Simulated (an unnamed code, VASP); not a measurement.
Na: VASP beside the unnamed code

```
Na
1.0
     3.82410    0.00000    0.00000
    -1.91205    3.31177    0.00000
     0.00000    0.00000    6.24509
Na
2
Direct
  0.33333 0.66667 0.25000
  0.66667 0.33333 0.75000
```

Alike in both runs: functional RPBE; k mesh 10 × 10 × 5; occupations fermi-dirac, width 0.1 eV; no spin polarisation.

The unnamed code relaxed the structure, and its values are those at the end. VASP's run is a single point on that final structure, the one shown.

|  | VASP | unnamed code |
| --- | --- | --- |
| version | VASP 6.6.1 | unnamed code |
| potentials or method | VASP PAW PBE potentials, release 64 (Na_pv) | plane waves (420 eV) with PAW, scalar-relativistic |
| plane-wave cutoff (eV) | 520 | 420 |
| valence electrons in the cell | 14 | 18 |

|  | VASP | unnamed code | unnamed code less VASP |
| --- | --- | --- | --- |
| pressure (GPa) | 0.0 | 0.0 | +0.01 |

VASP's potentials were made for PBE, not for RPBE. VASP's potentials hold 14 valence electrons a cell and the unnamed code's 18, so a difference there can come from the potentials and not from the codes.

Run times:

- unnamed code: 3.7 s of wall time on 2 threads of an Arm Neoverse V2.

Each time is that of a single run on a shared host, so it is rough. The unnamed code's time covers its whole relaxation, of 4 steps. The unnamed code was a development build.
